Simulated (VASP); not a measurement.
# Sc3AlP (Pm-3m) in VASP: further runs

Sc3AlP is run at these levels: PBE; tasks: single point, relaxation of cell and atoms.

Program: VASP 6.6.1. These are calculated values, not measurements. Logs are shortened: lines on timing, memory, paths and dates and some standing lists are left out, and cuts for length are marked.

**1. The cell of the first run**

The structure is cubic, space group Pm-3m (No. 221). Conventional cell: a = 4.860 Å, b = 4.860 Å, c = 4.860 Å, α = 90.00°, β = 90.00°, γ = 90.00°. Within 3.2 Å of Sc (site symmetry 4/mmm) lie 2 P at 2.43 Å. Within 4.5 Å of Al (site symmetry m-3m) lie 12 Sc at 3.44 Å and 8 P at 4.21 Å. P (site symmetry m-3m) has 6 Sc at 2.43 Å within 3.2 Å.

The cell was generated, and may not be a known phase.

**2. Single point, PBE**

INCAR reads:

```
ALGO = Normal ; EDIFF = 1E-6
ENCUT = 520 ; GGA = PE
ISIF = 2 ; ISMEAR = 0
LASPH = True ; LCHARG = False
LREAL = False ; LWAVE = False
NBANDS = 28 ; NELM = 100
PREC = Accurate ; SIGMA = 0.1
```

KPOINTS reads:

```
k-points
0
Gamma
  8 8 8
```

POSCAR reads:

```
Sc3AlP
1.0
    4.8597425164      0.0000000000      0.0000000000
    0.0000000000      4.8597425164      0.0000000000
    0.0000000000      0.0000000000      4.8597425164
Sc Al P
3 1 1
Direct
    0.0000000000      0.5000000000      0.5000000000
    0.5000000000      0.0000000000      0.5000000000
    0.5000000000      0.5000000000      0.0000000000
    0.0000000000      0.0000000000      0.0000000000
    0.5000000000      0.5000000000      0.5000000000
```

Potentials or basis: VASP PAW PBE potentials, release 64 (Sc_sv, Al, P).

Command:

```bash
cat potpaw_PBE.64/Sc_sv/POTCAR potpaw_PBE.64/Al/POTCAR potpaw_PBE.64/P/POTCAR > POTCAR
mpirun -np 1 vasp_std > vasp.out
```

OUTCAR:

```text
EDIFF = 1E-6
   ENCUT = 520
   GGA = PE
   ISIF = 2
   ISMEAR = 0
   LASPH = True
   LREAL = False
   NELM = 100
   PREC = Accurate

 ion  position               nearest neighbor table
   1  0.000  0.500  0.500-   5 2.43   5 2.43
   2  0.500  0.000  0.500-   5 2.43   5 2.43
   3  0.500  0.500  0.000-   5 2.43   5 2.43
   4  0.000  0.000  0.000-
   5  0.500  0.500  0.500-   1 2.43   2 2.43   3 2.43   3 2.43   2 2.43   1 2.43

  LATTYP: Found a simple cubic cell.
 ALAT       =     4.8597425164

  Lattice vectors:

 A1 = (   4.8597425164,   0.0000000000,   0.0000000000)
 A2 = (   0.0000000000,   4.8597425164,   0.0000000000)
 A3 = (   0.0000000000,   0.0000000000,   4.8597425164)

Analysis of symmetry for initial positions (statically):
=====================================================================
 Subroutine PRICEL returns:
 Original cell was already a primitive cell.

 Routine SETGRP: Setting up the symmetry group for a
 simple cubic supercell.

 Subroutine GETGRP returns: Found 48 space group operations
 (whereof 48 operations were pure point group operations)
 out of a pool of 48 trial point group operations.

The static configuration has the point symmetry O_h .

Analysis of symmetry for dynamics (positions and initial velocities):
=====================================================================
 Subroutine PRICEL returns:
 Original cell was already a primitive cell.

 Routine SETGRP: Setting up the symmetry group for a
 simple cubic supercell.

 Subroutine GETGRP returns: Found 48 space group operations
 (whereof 48 operations were pure point group operations)
 out of a pool of 48 trial point group operations.

The dynamic configuration has the point symmetry O_h .

 Subroutine INISYM returns: Found 48 space group operations
 (whereof 48 operations are pure point group operations),
 and found     1 'primitive' translations

----------------------------------------------------------------------------------------

                                     Primitive cell

  volume of cell :     114.7730

  direct lattice vectors                    reciprocal lattice vectors
     4.859742516  0.000000000  0.000000000     0.205772219  0.000000000  0.000000000
     0.000000000  4.859742516  0.000000000     0.000000000  0.205772219  0.000000000
     0.000000000  0.000000000  4.859742516     0.000000000  0.000000000  0.205772219

  length of vectors
     4.859742516  4.859742516  4.859742516     0.205772219  0.205772219  0.205772219
[... 88 lines left out ...]
   LREAL  =      F    real-space projection
   EDIFFG = 0.1E-04   stopping-criterion for IOM
   NSW    =      0    number of steps for IOM
   IBRION =     -1    ionic relax: 0-MD 1-quasi-New 2-CG
   NFREE  =      0    steps in history (QN), initial steepest desc. (CG)
   ISIF   =      2    stress and relaxation
   ISYM   =      2    0-nonsym 1-usesym 2-fastsym
   POTIM  = 0.5000    time-step for ionic-motion
   TEBEG  =    0.0;   TEEND  =   0.0 temperature during run
   PSTRESS=    0.0 pullay stress
   NELECT =      41.0000    total number of electrons
   NUPDOWN=      -1.0000    fix difference up-down
   EMIN   =  10.00;   EMAX   =-10.00  energy-range for DOS
   EFERMI =   0.00;   METHOD = LEGACY
   ISMEAR =     0;   SIGMA  =   0.10  broadening in eV -4-tet -1-fermi 0-gaus
   EFERMI_NEDOS =   21; number of points for ismear=-14 and -15
   IALGO  =     38    algorithm
   IMIX   =      4    mixing-type and parameters
     AMIX     =   0.40;   BMIX     =  1.00
     AMIX_MAG =   1.60;   BMIX_MAG =  1.00
  volume/ion in A,a.u.               =      22.95       154.91
  Fermi-wavevector in a.u.,A,eV,Ry     =   1.161599  2.195104 18.358504  1.349312
  Thomas-Fermi vector in A             =   2.298169
   LORBIT       =      0    0 simple, 1 ext, 2 COOP (PROOUT), +10 PAW based schemes
   GGA     = PE    functional components
   LHFCALC =     F    Hartree Fock is set to
   AEXX    =    0.0000 exact exchange contribution
   IVDW    =     0    specifies the selected vdW correction
   LEPSILON=     F    determine dielectric tensor
   LRPA    =     F    only Hartree local field effects (RPA)
 non-spin polarized calculation
 Gauss-broadening in eV      SIGMA  =   0.10
  energy-cutoff  :      520.00
  volume of cell :      114.77
 maximum number of plane-waves:      3136
   NGX = 19   NGY = 19   NGZ = 19

 number of electron      41.0000001 magnetization

 Free energy of the ion-electron system (eV)
  ---------------------------------------------------
  ext. energy  EPLUGINS =         0.00000000
  ---------------------------------------------------
  free energy    TOTEN  =       -30.94065672 eV

  energy without entropy =      -30.92805366  energy(sigma->0) =      -30.93435519

 E-fermi :   4.2955     XC(G=0):  -9.6461

 val. band max:        4.2772925236   @ k =   0.2500   0.2500   0.1250
 cond. band min:       4.3084446769   @ k =   0.5000   0.2500   0.0000
 fundamental gap:      0.0311521533
 Fermi energy:         4.2954916380

 k-point     1 :       0.0000    0.0000    0.0000
  band No.  band energies     occupation
      1     -45.3112      2.00000
      2     -45.2764      2.00000
      3     -45.2764      2.00000
      4     -24.0490      2.00000
      5     -24.0490      2.00000
      6     -24.0490      2.00000
[... 733 lines left out ...]
     27       6.5351      0.00000
     28       6.8186      0.00000

 [... further k-points ...]

------------------------ aborting loop because EDIFF is reached ----------------------------------------

  FORCE on cell =-STRESS in cart. coord.  units (eV):
  Direction    XX          YY          ZZ          XY          YZ          ZX
  --------------------------------------------------------------------------------------
  -------------------------------------------------------------------------------------
  Total        0.0852598      0.0852598      0.0852598      0.0000000     -0.0000000      0.0000000
  in kB        1.1901872      1.1901872      1.1901872      0.0000000     -0.0000000      0.0000000
  external PRESSURE =       1.1901872 kB  Pullay stress =       0.0000000 kB

 VOLUME and BASIS-vectors are now :
 -----------------------------------------------------------------------------
  energy-cutoff  :      520.00
  volume of cell :      114.77
      direct lattice vectors                 reciprocal lattice vectors
     4.859742516  0.000000000  0.000000000     0.205772219  0.000000000  0.000000000
     0.000000000  4.859742516  0.000000000     0.000000000  0.205772219  0.000000000
     0.000000000  0.000000000  4.859742516     0.000000000  0.000000000  0.205772219

 POSITION                                       TOTAL-FORCE (eV/Angst)
 -----------------------------------------------------------------------------------
      0.00000      2.42987      2.42987         0.000000      0.000000      0.000000
      2.42987      0.00000      2.42987         0.000000      0.000000      0.000000
      2.42987      2.42987      0.00000         0.000000      0.000000      0.000000
      0.00000      0.00000      0.00000         0.000000      0.000000      0.000000
      2.42987      2.42987      2.42987         0.000000      0.000000      0.000000
 -----------------------------------------------------------------------------------
    total drift:                                0.000000      0.000000      0.000000

  FREE ENERGIE OF THE ION-ELECTRON SYSTEM (eV)
  ---------------------------------------------------
  free  energy   TOTEN  =       -30.9406567180 eV

  energy  without entropy=      -30.9280536561  energy(sigma->0) =      -30.93435519
```

OSZICAR:

```text
N       E                     dE             d eps       ncg     rms          rms(c)
DAV:   1     0.709850615094E+03    0.70985E+03   -0.17648E+04  1960   0.139E+03
DAV:   2     0.287980154737E+02   -0.68105E+03   -0.67169E+03  2664   0.638E+02
DAV:   3    -0.329403517618E+02   -0.61738E+02   -0.60178E+02  3296   0.224E+02
DAV:   4    -0.357641922020E+02   -0.28238E+01   -0.27715E+01  3320   0.452E+01
DAV:   5    -0.358249280275E+02   -0.60736E-01   -0.60563E-01  3344   0.830E+00    0.146E+01
DAV:   6    -0.311451610279E+02    0.46798E+01   -0.16994E+01  3100   0.319E+01    0.533E+00
DAV:   7    -0.309797271269E+02    0.16543E+00   -0.16083E+00  3200   0.866E+00    0.276E+00
DAV:   8    -0.309463456403E+02    0.33381E-01   -0.16043E-01  3208   0.352E+00    0.689E-01
DAV:   9    -0.309405125844E+02    0.58331E-02   -0.37331E-02  3320   0.164E+00    0.311E-01
DAV:  10    -0.309406677986E+02   -0.15521E-03   -0.17019E-03  3224   0.442E-01    0.129E-01
DAV:  11    -0.309406666182E+02    0.11804E-05   -0.22589E-04  3296   0.141E-01    0.488E-02
DAV:  12    -0.309406599027E+02    0.67155E-05   -0.11349E-04  3176   0.918E-02    0.105E-02
DAV:  13    -0.309406572232E+02    0.26796E-05   -0.21778E-05  3024   0.363E-02    0.605E-03
DAV:  14    -0.309406567180E+02    0.50518E-06   -0.21421E-06  2032   0.139E-02
   1 F= -.30940657E+02 E0= -.30934355E+02  d E =-.126031E-01
```

stdout:

```text
POSCAR found type information on POSCAR ScAlP
 POSCAR found :  3 types and       5 ions
 scaLAPACK will be used
 LDA part: xc-table for (Slater+PW92), standard interpolation
 POSCAR, INCAR and KPOINTS ok, starting setup
 FFT: planning ... GRIDC
 FFT: planning ... GRID_SOFT
 FFT: planning ... GRID
 WAVECAR not read
 entering main loop
```

Wall time 45 s (1 thread of Intel Xeon 6975P-C (Granite Rapids), shared host); peak memory 0.26 GiB.

What came out:

```
Free energy            : -30.9407 eV
Pressure               : 0.1 GPa
Band gap on the k mesh : zero (an odd number of electrons rules out a gap without spin polarisation)
```

(Part 1 of 2 ends here.)

The gap in the log of VASP goes by the Fermi energy; the results here count the filled bands.